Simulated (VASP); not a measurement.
**Si16C17 (a cell with a defect): relaxation of the atoms with PBE**

Si16C17 (a cell with a defect):

```
Si C
1.0
    -4.37973   -4.37973    4.37973
     4.37973    4.37973    4.37973
    -4.37973    4.37973   -4.37973
Si C
16 17
Cartesian
  1.0949 1.0949 1.0949
  -3.2848 3.2848 -1.0949
  -1.1618 5.3520 -1.0199
  -3.2848 1.0949 1.0949
  -1.0949 3.2848 1.0949
  1.0949 5.4747 1.0949
  -3.2848 -1.0949 3.2848
  -1.0949 1.0949 3.2848
  1.0212 3.2396 3.3706
  -1.0877 1.1912 -1.1755
  -1.1267 -1.1102 5.5377
  1.0949 1.0949 5.4747
  -1.0633 -1.1414 1.1630
  -3.2837 3.3361 3.3629
  -5.4747 1.0949 -1.0949
  -5.4747 -1.0949 1.0949
  0.0000 2.1899 2.1899
  0.0000 0.0000 4.3797
  2.2564 2.3055 4.4183
  -4.3433 2.1772 2.1661
  -2.1899 4.3797 2.1899
  -4.3797 2.1899 -2.1899
  0.0000 4.3797 0.0000
  -2.1899 2.1899 4.3797
  -4.3797 0.0000 0.0000
  -2.1899 2.1899 0.0000
  2.2699 4.4351 2.2085
  -4.3797 -2.1899 2.1899
  -2.1899 0.0000 2.1899
  -0.0685 0.0496 0.0024
  -2.1899 -2.1899 4.3797
  -2.1899 4.3797 -2.1899
  3.3353 3.2706 3.1739
```

This cell differs from its parent crystal: with an interstitial atom.

- Program: VASP 6.6.1
- Task: relaxation of the atoms
- Functional: PBE
- Potentials or basis: VASP PAW PBE potentials, release 64 (Si, C)
- Cutoff: 520 eV
- k mesh: 2 × 2 × 2, shifted
- Occupations: gaussian, width 0.01 eV
- Spin: no spin polarisation
- Dipole correction: no
- Further INCAR settings: LREAL = Auto; ALGO = Normal; EDIFF = 1e-07; IBRION = 2; EDIFFG = -0.025; NSW = 65

```json
{"Energy gained by relaxing": "150.2 meV/atom", "Ionic steps": "41", "Pressure after relaxing": "4.9 GPa", "Largest force after relaxing": "0.015 eV/Å", "Band gap on the k mesh": "1.00 eV"}
```

Forces on the atoms (eV/Å):
```
Si  -0.005 -0.006 -0.003
Si  -0.001 -0.002  0.005
Si   0.004  0.001  0.000
Si  -0.002  0.004  0.004
Si   0.004 -0.001  0.000
Si   0.001 -0.003  0.005
Si   0.004 -0.002  0.002
Si  -0.008  0.000  0.003
Si   0.002 -0.004 -0.007
Si   0.004  0.005 -0.003
Si  -0.001 -0.010  0.000
Si   0.002 -0.004  0.006
Si  -0.003  0.001 -0.004
Si   0.007  0.003 -0.003
Si  -0.004 -0.001  0.003
Si  -0.001  0.001 -0.008
C    0.000  0.002 -0.006
C   -0.003 -0.007  0.002
C   -0.001 -0.003  0.010
C   -0.004  0.005 -0.004
C   -0.005  0.001  0.001
C    0.007  0.006  0.005
C    0.002  0.009 -0.001
C    0.001  0.001  0.006
C    0.004  0.000 -0.002
C    0.001  0.003  0.002
C   -0.004  0.011 -0.010
C    0.003  0.000 -0.003
C    0.010  0.006  0.002
C   -0.005  0.001 -0.010
C    0.000 -0.005  0.006
C    0.003 -0.007 -0.005
C   -0.011 -0.008  0.007
```

Stress tensor (GPa, compression positive):
```
 2.46  2.53  2.93
 2.53  1.80 -2.05
 2.93 -2.05 10.43
```

The path:
```
step  energy change (eV)  largest force (eV/Å)  pressure (GPa)
   1              0.0000                3.1354            5.82
   3             -1.3237                2.9628            4.92
   5             -2.1418                1.8654            5.07
   7             -2.9350                2.9022            5.09
   9             -3.4959                1.9540            4.78
  11             -4.2995                2.0465            4.88
  13             -4.6663                0.8243            4.96
  15             -4.8409                0.9881            4.82
  17             -4.9036                0.3735            4.91
  19             -4.9234                0.2290            4.91
  21             -4.9370                0.1708            4.91
  23             -4.9466                0.1922            4.97
  25             -4.9492                0.2563            4.93
  27             -4.9514                0.0887            4.96
  29             -4.9530                0.0796            4.94
  31             -4.9547                0.0709            4.93
  33             -4.9562                0.0511            4.91
  35             -4.9571                0.0566            4.90
  37             -4.9578                0.0618            4.89
  39             -4.9580                0.0396            4.90
  41             -4.9582                0.0152            4.90
```

Final structure:
```xyz
33
Lattice="-4.3797 -4.3797 4.3797 4.3797 4.3797 4.3797 -4.3797 4.3797 -4.3797" Properties=species:S:1:pos:R:3 pbc="T T T"
Si   -3.1993   -3.1990    5.5528
Si   -3.2312    3.2858   -1.0921
Si   -1.1277    5.5085   -0.9747
Si   -3.3188    1.1647    1.1719
Si   -1.0880    3.2886    1.1518
Si   -3.2315    1.0522    5.4871
Si   -3.3692   -1.0674    3.2247
Si   -1.0763    1.1721    3.2742
Si    1.1384    3.2557    3.3878
Si   -1.0539    1.1308   -0.9858
Si   -1.2965   -0.9563    4.9735
Si    1.0768    1.0840    5.5728
Si   -5.4526    3.3030   -3.2101
Si   -3.2360    3.3187    3.4365
Si   -1.0721    5.4485    3.2636
Si   -5.4709   -1.0734    1.1437
C     0.0365    2.2441    2.2363
C     0.0453    0.0576    4.3237
C     2.1727    2.1839    4.5564
C    -4.3257    2.2117    2.4754
C    -2.1953    4.3504    2.2416
C    -4.3155    2.1616   -2.1590
C    -0.0001    4.3479    0.0639
C    -2.1390    2.1922    4.4494
C    -4.3871    0.0386    0.0637
C    -2.1952    2.2159    0.0628
C     2.3114    4.3191    2.3535
C    -4.4344   -2.1900    2.2088
C    -2.1968    0.0519    2.2320
C     0.0381    0.0476    0.1149
C    -2.2984   -2.2218    4.1648
C    -2.1490    4.4025   -2.1381
C    -5.7166    2.8238    2.1874
```

Levels at points of the mesh, in eV from the valence-band top:
```tsv
k point	band 64	band 65	band 66	band 67	band 68	band 69
(0.25, 0.25, 0.25)	-1.46	-0.65	-0.29	1.26	2.25	2.59
```

Run time: 47 min on 4 MPI ranks on Intel(R) Xeon(R) Platinum 8375C CPU @ 2.90GHz (Ice Lake), with other jobs on the host, peak memory 0.33 GiB a rank.

Caveat: the cell differs from its parent crystal (with an interstitial atom).
